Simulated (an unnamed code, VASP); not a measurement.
# Two plane-wave programs on BAs

```
B As
1.0
     0.00000    2.34233    2.37820
     2.34233    0.00000    2.37820
     2.34233    2.34233    0.00000
B As
1 1
Direct
  0.00000 0.00000 0.00000
  0.25000 0.25000 0.25000
```

Alike in both runs: task single point; functional LDA; k mesh 8 × 8 × 8; no spin polarisation.

```csv
,VASP,unnamed code
version,VASP 6.6.1,unnamed code
potentials or method,"VASP PAW LDA potentials, release 64 (B, As)","scalar-relativistic, plane waves, PAW"
plane-wave cutoff (eV),500,420
occupations,"gaussian, width 0.01 eV",fixed
valence electrons in the cell,8,18
```

The unnamed code gave:

```
gap on the k mesh at the Fermi level (eV)                     : 0.99
least direct gap on the mesh (eV)                             : 3.23
pressure (GPa)                                                : 2.2
traceless stress, the component that is largest in VASP (GPa) : -2.24
```

**Question.** Estimate VASP's values.

**Answer.** gap on the k mesh at the Fermi level (eV): 0.98; least direct gap on the mesh (eV): 3.22; pressure (GPa): 3.3; traceless stress, the component that is largest in VASP (GPa): -2.23.

The unnamed code warns that its potentials were made for another functional, while VASP's fit it. LDA's correlation is that of Perdew and Zunger in VASP and of Perdew and Wang (1992) in the unnamed code. VASP's potentials hold 8 valence electrons a cell and the unnamed code's 18, so a difference there can come from the potentials and not from the codes.

How long it took:

- unnamed code: 4.2 s of wall time on 3 threads of an Intel Xeon at 2.6 GHz (Ice Lake), started by `dft run input.yaml --threads 3 --pin off --max-ram 6144MiB --backend cpu --events-out ev --progress --plain --runs-dir out`.

Each run was timed once on a host shared with other jobs, which can slow it. A time includes anything else that the run computed. The unnamed code was a development build.
